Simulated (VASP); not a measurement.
A run of VASP 6.6.1 is set up as follows.

The input INCAR:

```
ALGO = Normal
EDIFF = 1E-6
ENCUT = 500
GGA_COMPAT = False
ISIF = 2
ISMEAR = -1
LASPH = True
LCHARG = False
LREAL = False
LWAVE = False
NBANDS = 21
NELM = 120
PREC = Accurate
SIGMA = 0.1
```

Contents of KPOINTS:

```
k-points
0
Gamma
  8 8 5
```

The input POSCAR:

```
Ge
1.0
    1.4880529300     -2.5946896100      0.0000000000
    1.4880529300      2.5946896100      0.0000000000
    0.0000000000      0.0000000000      4.7275957900
Ge
2
Direct
    0.6665533705      0.3334466295      0.2500000005
    0.3334466295      0.6665533705      0.7499999995
```

Potentials or basis: VASP PAW LDA potentials, release 64 (Ge_d).

Command:

```bash
$ cat potpaw_LDA.64/Ge_d/POTCAR > POTCAR
$ mpirun -np 1 vasp_std > vasp.out
```

Problem. Predict the band gap on the k mesh.

Solution. Zero (bands 14 and 15 overlap by 8.67 eV).

Problem. Estimate the pressure.

Solution. -1.0 GPa.

Problem. Estimate the largest force.

Solution. 0.007 eV/Å.

Stress tensor (GPa, compression positive):
```
-1.88  0.00  0.00
 0.00 -1.56  0.00
 0.00  0.00  0.29
```

The LDA single point behind this (2 atoms in its input) took 38 s of wall time on one MPI rank of Intel Xeon (Emerald Rapids). The host was shared with other jobs.
